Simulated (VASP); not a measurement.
Cu, 1 atom in the cell. Symmetry: Fm-3m, No. 225, cubic system. The conventional cell has a = 3.615 Å, b = 3.615 Å, c = 3.615 Å, α = 90.00°, β = 90.00°, γ = 90.00°. Within 3.4 Å of Cu (site symmetry m-3m) lie 12 Cu at 2.56 Å. 

| Item | Value |
| --- | --- |
| Program | VASP 6.6.1 |
| Task | relaxation of cell and atoms |
| Functional | PBEsol |
| Potentials or basis | VASP PAW PBE potentials, release 64 (Cu) |
| Cutoff | 600 eV |
| k mesh | 10 × 10 × 10 |
| Occupations | gaussian, width 0.1 eV |
| Spin | no spin polarisation |
| Dipole correction | no |
| Further INCAR settings | ALGO = Normal; EDIFF = 1e-07; IBRION = 2; EDIFFG = -0.03; NSW = 60; ISIF = 3 |

Potentials or basis: VASP PAW PBE potentials, release 64 (Cu).

Command:

```bash
$ cat potpaw_PBE.64/Cu/POTCAR > POTCAR
$ mpirun -np 1 vasp_std > vasp.out
```

Hardware: 1 thread of Intel Xeon 8481C (shared host).

Problem. Estimate the wall time of this run.

Solution. It took 16 s on 1 thread of Intel Xeon 8481C, with other jobs on the host, peak memory 0.13 GiB. Counts: scf iterations 30, k points 47, ion steps 3.
